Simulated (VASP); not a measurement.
# PtSeO in VASP: settings compared

PtSeO is run at these levels: HSE06, PBE; tasks: single point.

Everything below comes from runs of VASP 6.6.1. Logs are shortened: lines on timing, memory, paths and dates and some standing lists are left out, and cuts for length are marked.

**1. The cell of the first run**

The cell holds a slab with vacuum, 3 atoms: a = 3.266 Å, b = 3.266 Å, c = 29.296 Å, α = 90.00°, β = 90.00°, γ = 120.00°.

**2. Single point, HSE06 (strain -5.0%)**

The input, POSCAR:

```
PtSeO
1.0
    3.2660137695      0.0000000000      0.0000000000
   -1.6330068848      2.8284508935      0.0000000000
    0.0000000000      0.0000000000     29.2963762120
Pt O Se
1 1 1
Direct
    0.0000000000      0.0000000000      0.3119834952
    0.3333333333      0.6666666667      0.3471299650
    0.6666666667      0.3333333333      0.2625022306
```

The input, INCAR.step1:

```
ALGO = Normal
DIPOL = 0.5 0.5 0.307
EDIFF = 1E-5
ENCUT = 520
GGA = PE
IDIPOL = 3
ISIF = 2
ISMEAR = 0
LASPH = T
LCHARG = F
LDIPOL = T
LREAL = F
LWAVE = T
NBANDS = 18
NELM = 80
PREC = Accurate
SIGMA = 0.01
```

The input, INCAR.step2:

```
ALGO = Normal
DIPOL = 0.5 0.5 0.307
EDIFF = 1E-7
ENCUT = 520
GGA = PE
HFSCREEN = 0.2079
IDIPOL = 3
ISIF = 2
ISMEAR = 0
ISTART = 1
LASPH = T
LCHARG = F
LDIPOL = T
LHFCALC = T
LREAL = F
LWAVE = F
NBANDS = 18
NELM = 80
PREC = Accurate
PRECFOCK = Normal
SIGMA = 0.01
```

The input, KPOINTS:

```
k-points
0
Gamma
  6 6 1
```

Potentials or basis: VASP PAW PBE potentials, release 64 (Pt, O, Se).

Launch:

```console
$ cat potpaw_PBE.64/Pt/POTCAR potpaw_PBE.64/O/POTCAR potpaw_PBE.64/Se/POTCAR > POTCAR
$ cp INCAR.step1 INCAR
$ mpirun -np 1 vasp_std > vasp.out
$ cp INCAR.step2 INCAR
$ mpirun -np 1 vasp_std > vasp.out
```

OUTCAR:

```text
EDIFF = 1E-7
   ENCUT = 520
   GGA = PE
   HFSCREEN = 0.2079
   ISIF = 2
   ISMEAR = 0
   ISTART = 1
   LASPH = T
   LHFCALC = T
   LREAL = F
   NELM = 80
   PREC = Accurate
   PRECFOCK = Normal

 ion  position               nearest neighbor table
   1  0.000  0.000  0.312-   2 2.15   2 2.15   2 2.15   3 2.38   3 2.38   3 2.38
   2  0.333  0.667  0.347-   1 2.15   1 2.15   1 2.15
   3  0.667  0.333  0.263-   1 2.38   1 2.38   1 2.38

  LATTYP: Found a hexagonal cell.
 ALAT       =     3.2660137695
 C/A-ratio  =     8.9700712488

  Lattice vectors:

 A1 = (   3.2660137695,   0.0000000000,   0.0000000000)
 A2 = (  -1.6330068848,   2.8284508935,   0.0000000000)
 A3 = (   0.0000000000,   0.0000000000,  29.2963762120)

Analysis of symmetry for initial positions (statically):
=====================================================================
 Subroutine PRICEL returns:
 Original cell was already a primitive cell.

 Routine SETGRP: Setting up the symmetry group for a
 hexagonal supercell.

 Subroutine GETGRP returns: Found  6 space group operations
 (whereof  6 operations were pure point group operations)
 out of a pool of 24 trial point group operations.

The static configuration has the point symmetry C_3v.

Analysis of symmetry for dynamics (positions and initial velocities):
=====================================================================
 Subroutine PRICEL returns:
 Original cell was already a primitive cell.

 Routine SETGRP: Setting up the symmetry group for a
 hexagonal supercell.

 Subroutine GETGRP returns: Found  6 space group operations
 (whereof  6 operations were pure point group operations)
 out of a pool of 24 trial point group operations.

The dynamic configuration has the point symmetry C_3v.

 Subroutine INISYM returns: Found  6 space group operations
 (whereof  6 operations are pure point group operations),
 and found     1 'primitive' translations

----------------------------------------------------------------------------------------

                                     Primitive cell

  volume of cell :     270.6329

  direct lattice vectors                    reciprocal lattice vectors
     3.266013770  0.000000000  0.000000000     0.306183645  0.176775210  0.000000000
    -1.633006885  2.828450893  0.000000000     0.000000000  0.353550420  0.000000000
     0.000000000  0.000000000 29.296376212     0.000000000  0.000000000  0.034133914

  length of vectors
     3.266013770  3.266013770 29.296376212     0.353550420  0.353550420  0.034133914

  position of ions in fractional coordinates (direct lattice)
     0.000000000  0.000000000  0.311983495
     0.333333333  0.666666667  0.347129965
     0.666666667  0.333333333  0.262502231

  ion indices of the primitive-cell ions
   primitive index   ion index
                 1           1
                 2           2
                 3           3

----------------------------------------------------------------------------------------

 KPOINTS: k-points

Automatic generation of k-mesh.
 Grid dimensions read from file:
 generate k-points for:    6    6    1

 Generating k-lattice:

  Cartesian coordinates                     Fractional coordinates (reciprocal lattice)
     0.051030607  0.029462535  0.000000000     0.166666667 -0.000000000  0.000000000
     0.000000000  0.058925070  0.000000000     0.000000000  0.166666667  0.000000000
     0.000000000  0.000000000  0.034133914     0.000000000  0.000000000  1.000000000

  Length of vectors
     0.058925070  0.058925070  0.034133914

  Shift w.r.t. Gamma in fractional coordinates (k-lattice)
     0.000000000  0.000000000  0.000000000

 Subroutine IBZKPT returns following result:
 ===========================================

 Found      7 irreducible k-points:

 Following reciprocal coordinates:
            Coordinates               Weight
  0.000000  0.000000  0.000000      1.000000
  0.166667  0.000000  0.000000      6.000000
  0.333333  0.000000  0.000000      6.000000
  0.500000  0.000000  0.000000      3.000000
  0.166667  0.166667  0.000000      6.000000
  0.333333  0.166667  0.000000     12.000000
  0.333333  0.333333  0.000000      2.000000
   k-points           NKPTS =      7   k-points in BZ     NKDIM =     36   number of bands    NBANDS=     18
   number of dos      NEDOS =    301   number of ions     NIONS =      3
   total plane-waves  NPLWV = 129024
   dimension x,y,z NGX =    24 NGY =   24 NGZ =  224
   dimension x,y,z NGXF=    48 NGYF=   48 NGZF=  448
   ions per type =               1   1   1
   NGX,Y,Z   is equivalent  to a cutoff of  12.22, 12.22, 12.71 a.u.
   NGXF,Y,Z  is equivalent  to a cutoff of  24.43, 24.43, 25.42 a.u.
 SYSTEM =  unknown system
   PREC   = accura    normal or accurate (medium, high low for compatibility)
   ISTART =      1    job   : 0-new  1-cont  2-samecut
   ICHARG =      0    charge: 1-file 2-atom 10-const
   ISPIN  =      1    spin polarized calculation?
   LNONCOLLINEAR =      F non collinear calculations
   LSORBIT =      F    spin-orbit coupling
   LASPH  =      T    aspherical Exc in radial PAW
   ENCUT  =  520.0 eV  38.22 Ry    6.18 a.u.   6.07  6.07 54.47*2*pi/ulx,y,z
   NELM   =     80;   NELMIN=  2; NELMDL=  0     # of ELM steps
   EDIFF  = 0.1E-06   stopping-criterion for ELM
   LREAL  =      F    real-space projection
   EDIFFG = 0.1E-05   stopping-criterion for IOM
   NSW    =      0    number of steps for IOM
   IBRION =     -1    ionic relax: 0-MD 1-quasi-New 2-CG
   NFREE  =      0    steps in history (QN), initial steepest desc. (CG)
   ISIF   =      2    stress and relaxation
   ISYM   =      3    0-nonsym 1-usesym 2-fastsym
   POTIM  = 0.5000    time-step for ionic-motion
   TEBEG  =    0.0;   TEEND  =   0.0 temperature during run
   PSTRESS=    0.0 pullay stress
   NELECT =      22.0000    total number of electrons
   NUPDOWN=      -1.0000    fix difference up-down
   EMIN   =  10.00;   EMAX   =-10.00  energy-range for DOS
   EFERMI =   0.00;   METHOD = LEGACY
   ISMEAR =     0;   SIGMA  =   0.01  broadening in eV -4-tet -1-fermi 0-gaus
   EFERMI_NEDOS =   21; number of points for ismear=-14 and -15
   IALGO  =     38    algorithm
   IMIX   =      1    mixing-type and parameters
     AMIX     =   0.40;   BMIX     =  1.00
     AMIX_MAG =   1.60;   BMIX_MAG =  1.00
  volume/ion in A,a.u.               =      90.21       608.77
  Fermi-wavevector in a.u.,A,eV,Ry     =   0.709178  1.340153  6.842834  0.502934
  Thomas-Fermi vector in A             =   1.795691
   LORBIT       =      0    0 simple, 1 ext, 2 COOP (PROOUT), +10 PAW based schemes
   GGA     = PE    functional components
   LHFCALC =     T    Hartree Fock is set to
   PRECFOCK=normal    Normal, Fast or Accurate (Low or Medium for compatibility)
   ENCUT4O =  -1.0   cutoff for four orbital integrals eV
   NKREDX  =     1    reduce k-point grid by
   NKREDY  =     1    reduce k-point grid by
   NKREDZ  =     1    reduce k-point grid by
   AEXX    =    0.2500 exact exchange contribution
   HFSCREEN=    0.2079 screening length (either q_TF or 0.3 A-1)
   HFSCREENC=   0.2079 screening length for correlation (either q_TF or 0.3 A-1)
   ENCUTFOCK=  -1.0 apply spherical cutoff to Coloumb kernel
   IVDW    =     0    specifies the selected vdW correction
   LEPSILON=     F    determine dielectric tensor
   LRPA    =     F    only Hartree local field effects (RPA)
 non-spin polarized calculation
 Gauss-broadening in eV      SIGMA  =   0.01
  energy-cutoff  :      520.00
  volume of cell :      270.63
 maximum number of plane-waves:      7362
  NGX = 20; NGY = 20; NGZ =180

 number of electron      22.0000004 magnetization

 dipolmoment           0.000000      0.000000      0.155791 electrons x Angstroem

 Free energy of the ion-electron system (eV)
  ---------------------------------------------------
  ext. energy  EPLUGINS =         0.00000000
  ---------------------------------------------------
  free energy    TOTEN  =       -18.84367371 eV

  energy without entropy =      -18.84367371  energy(sigma->0) =      -18.84367371

 E-fermi :  -5.0515     XC(G=0):  -1.9926

 val. band max:       -5.1132027670   @ k =   0.1667   0.1667   0.0000
 cond. band min:      -3.4375498156   @ k =   0.3333   0.3333   0.0000
 fundamental gap:      1.6756529513
 Fermi energy:        -5.0514537495

 k-point     1 :       0.0000    0.0000    0.0000
  band No.  band energies     occupation
      1     -24.4033      2.00000
      2     -20.9345      2.00000
      3     -11.9460      2.00000
      4     -11.3025      2.00000
      5     -11.3025      2.00000
      6      -8.6013      2.00000
[... 10 lines left out ...]
     17       1.8493      0.00000
     18       2.8813      0.00000

 k-point     2 :       0.1667    0.0000    0.0000
  band No.  band energies     occupation
      1     -24.2456      2.00000
      2     -20.7155      2.00000
      3     -11.9005      2.00000
      4     -11.0333      2.00000
      5     -11.0165      2.00000
      6      -9.2891      2.00000
[... 10 lines left out ...]
     17       2.5951      0.00000
     18       3.4462      0.00000

 k-point     3 :       0.3333    0.0000    0.0000
  band No.  band energies     occupation
      1     -23.9866      2.00000
      2     -20.0464      2.00000
      3     -11.9981      2.00000
      4     -11.2026      2.00000
      5     -10.7014      2.00000
      6      -9.7294      2.00000
[... 10 lines left out ...]
     17       3.3000      0.00000
     18       3.7467      0.00000

 k-point     4 :       0.5000    0.0000    0.0000
  band No.  band energies     occupation
      1     -23.8893      2.00000
      2     -19.5203      2.00000
      3     -12.9737      2.00000
      4     -10.7996      2.00000
      5     -10.7580      2.00000
      6      -9.1100      2.00000
[... 10 lines left out ...]
     17       4.6869      0.00000
     18       5.1394      0.00000

 k-point     5 :       0.1667    0.1667    0.0000
  band No.  band energies     occupation
      1     -24.0424      2.00000
      2     -20.2582      2.00000
      3     -11.7118      2.00000
      4     -10.9820      2.00000
      5     -10.7113      2.00000
      6      -9.9602      2.00000
[... 10 lines left out ...]
     17       3.7024      0.00000
     18       4.2247      0.00000

 k-point     6 :       0.3333    0.1667    0.0000
  band No.  band energies     occupation
      1     -23.8845      2.00000
      2     -19.5652      2.00000
      3     -12.3964      2.00000
      4     -10.9942      2.00000
      5     -10.6091      2.00000
      6      -9.7237      2.00000
[... 10 lines left out ...]
     17       4.8326      0.00000
     18       5.2456      0.00000

 k-point     7 :       0.3333    0.3333    0.0000
  band No.  band energies     occupation
      1     -23.8379      2.00000
      2     -19.2959      2.00000
      3     -12.0361      2.00000
      4     -11.4051      2.00000
      5     -10.6138      2.00000
      6      -9.6697      2.00000
[... 10 lines left out ...]
     17       6.1050      0.00000
     18       6.3505      0.00000

------------------------ aborting loop because EDIFF is reached ----------------------------------------

 vacuum level on the upper side and lower side of the slab       (xc-potential included)         1.500        -1.700

  FORCE on cell =-STRESS in cart. coord.  units (eV):
  Direction    XX          YY          ZZ          XY          YZ          ZX
  --------------------------------------------------------------------------------------
  -------------------------------------------------------------------------------------
  Total        2.3211091      2.3211091     -0.8462382     -0.0000000     -0.0000000      0.0000000
  in kB       13.7412293     13.7412293     -5.0098260     -0.0000000     -0.0000000      0.0000000
  external PRESSURE =       7.4908775 kB  Pullay stress =       0.0000000 kB

 VOLUME and BASIS-vectors are now :
 -----------------------------------------------------------------------------
  energy-cutoff  :      520.00
  volume of cell :      270.63
      direct lattice vectors                 reciprocal lattice vectors
     3.266013770  0.000000000  0.000000000     0.306183645  0.176775210  0.000000000
    -1.633006885  2.828450893  0.000000000     0.000000000  0.353550420  0.000000000
     0.000000000  0.000000000 29.296376212     0.000000000  0.000000000  0.034133914

 POSITION                                       TOTAL-FORCE (eV/Angst)
 -----------------------------------------------------------------------------------
      0.00000      0.00000      9.13999        -0.000000      0.000000      0.190854
     -0.00000      1.88563     10.16965         0.000000     -0.000000     -0.438179
      1.63301      0.94282      7.69036         0.000000     -0.000000      0.247325
 -----------------------------------------------------------------------------------
    total drift:                               -0.000000      0.000000      0.001311

  FREE ENERGIE OF THE ION-ELECTRON SYSTEM (eV)
  ---------------------------------------------------
  free  energy   TOTEN  =       -18.8436737072 eV

  energy  without entropy=      -18.8436737072  energy(sigma->0) =      -18.84367371

 vacuum level on the upper side and lower side of the slab         3.576         0.313
```

Wall time 26 min (1 thread of AMD EPYC 9R45 (Zen 5), shared host); peak memory 0.5 GiB.

Results:

| Quantity | Value |
| --- | --- |
| Free energy | -18.8437 eV |
| Largest force | 0.438 eV/Å |
| Band gap on the k mesh | 1.68 eV (least direct gap 2.25 eV) |

Forces in eV/Å, atoms in the order of the input:
```
Pt   0.000  0.000  0.191
O    0.000  0.000 -0.438
Se   0.000  0.000  0.247
```

Levels at points of the mesh, in eV from the valence-band top:
| k point | band 7 | band 8 | band 9 | band 10 | band 11 | band 12 | band 13 | band 14 | band 15 | band 16 |
| --- | --- | --- | --- | --- | --- | --- | --- | --- | --- | --- |
| (0.00, 0.00, 0.00) | -3.49 | -2.67 | -0.68 | -0.40 | -0.40 | 4.45 | 4.45 | 4.78 | 5.49 | 6.20 |
| (0.50, 0.00, 0.00) | -3.33 | -2.80 | -1.94 | -1.80 | -1.48 | 3.66 | 3.95 | 6.26 | 7.84 | 9.58 |

Caveat: the cell differs from its parent crystal (strain -5.0%); the PAW data sets were made with another functional, which shifts forces and pressure a little; spin-orbit coupling is left out, which moves the levels of the heavy elements.

**3. Single point, PBE (strain -5.0%)**

The input, INCAR:

```
SYSTEM = PtSeO
  PREC = Accurate
  ENCUT = 520
  EDIFF = 1E-7
  ISMEAR = -1
  SIGMA = 0.02
  LREAL = .FALSE.
  LASPH = .TRUE.
  NELM = 60
  ALGO = Normal
  ISIF = 2
  LWAVE = .FALSE.
  LCHARG = .TRUE.
  LDIPOL = .TRUE.
  IDIPOL = 3
  DIPOL = 0.5 0.5 0.307
  GGA = PE
  LELF = .TRUE.
  LVHAR = .TRUE.
  LVACPOTAV = .TRUE.
  NBANDS = 18
```

The input, KPOINTS:

```
regular mesh
0
G
  12 12 1
  0 0 0
```

The input, POSCAR:

```
PtSeO
1.0
    3.2660151043      0.0000000000      0.0000000000
   -1.6330075521      2.8284520495      0.0000000000
    0.0000000000      0.0000000000     29.2963762120
Pt O Se
1 1 1
Direct
    0.0000000000      0.0000000000      0.3119834888
    0.3333333333      0.6666666667      0.3471299403
    0.6666666667      0.3333333333      0.2625022618
```

Potentials or basis: VASP PAW PBE potentials, release 64 (Pt, O, Se).

Launch:

```console
$ cat potpaw_PBE.64/Pt/POTCAR potpaw_PBE.64/O/POTCAR potpaw_PBE.64/Se/POTCAR > POTCAR
$ mpirun -np 1 vasp_std > vasp.out
```

OUTCAR:

```text
SYSTEM = PtSeO
   PREC = Accurate
   ENCUT = 520
   EDIFF = 1E-7
   ISMEAR = -1
   LREAL = .FALSE.
   LASPH = .TRUE.
   NELM = 60
   ISIF = 2
   GGA = PE

 ion  position               nearest neighbor table
   1  0.000  0.000  0.312-   2 2.15   2 2.15   2 2.15   3 2.38   3 2.38   3 2.38
   2  0.333  0.667  0.347-   1 2.15   1 2.15   1 2.15
   3  0.667  0.333  0.263-   1 2.38   1 2.38   1 2.38

  LATTYP: Found a hexagonal cell.
 ALAT       =     3.2660151043
 C/A-ratio  =     8.9700675828

  Lattice vectors:

 A1 = (   3.2660151043,   0.0000000000,   0.0000000000)
[... 584 lines left out ...]
  --------------------------------------------------------------------------------------
  -------------------------------------------------------------------------------------
  Total        4.4827979      4.4827979      1.0557203      0.0000000      0.0000000      0.0000000
  in kB       26.5386503     26.5386503      6.2499788      0.0000000      0.0000000      0.0000000
  external PRESSURE =      19.7757598 kB  Pullay stress =       0.0000000 kB

 VOLUME and BASIS-vectors are now :
 -----------------------------------------------------------------------------
  energy-cutoff  :      520.00
  volume of cell :      270.63
      direct lattice vectors                 reciprocal lattice vectors
     3.266015104  0.000000000  0.000000000     0.306183520  0.176775138  0.000000000
    -1.633007552  2.828452050  0.000000000     0.000000000  0.353550275  0.000000000
     0.000000000  0.000000000 29.296376212     0.000000000  0.000000000  0.034133914

 POSITION                                       TOTAL-FORCE (eV/Angst)
 -----------------------------------------------------------------------------------
      0.00000      0.00000      9.13999         0.000000     -0.000000      0.135753
     -0.00000      1.88563     10.16965         0.000000     -0.000000      0.357474
      1.63301      0.94282      7.69037        -0.000000      0.000000     -0.493227
 -----------------------------------------------------------------------------------
    total drift:                               -0.000000     -0.000000      0.000071

  FREE ENERGIE OF THE ION-ELECTRON SYSTEM (eV)
  ---------------------------------------------------
  free  energy   TOTEN  =       -14.9821192667 eV

  energy  without entropy=      -14.9821192613  energy(sigma->0) =      -14.98211926

 vacuum level on the upper side and lower side of the slab         3.548         0.543
```

Run time: 3.6 min. Hardware: 1 thread of Intel Xeon 8259CL, shared host; peak memory 0.41 GiB.

Results:

```
Free energy            : -14.9821 eV
Largest force          : 0.493 eV/Å
Band gap on the k mesh : 0.65 eV (least direct gap 1.04 eV)
```

Forces in eV/Å, atoms in the order of the input:
```
Pt   0.000  0.000  0.136
O    0.000  0.000  0.357
Se   0.000  0.000 -0.493
```

Levels at points of the mesh, in eV from the valence-band top:
| k point | band 9 | band 10 | band 11 | band 12 | band 13 | band 14 |
| --- | --- | --- | --- | --- | --- | --- |
| (0.00, 0.00, 0.00) | -0.69 | -0.69 | -0.58 | 3.24 | 3.24 | 3.73 |
| (0.50, 0.00, 0.00) | -1.69 | -1.59 | -1.32 | 2.42 | 2.74 | 4.91 |

Caveat: the cell differs from its parent crystal (strain -5.0%); spin-orbit coupling is left out, which moves the levels of the heavy elements.

[end of part 1 of 2]
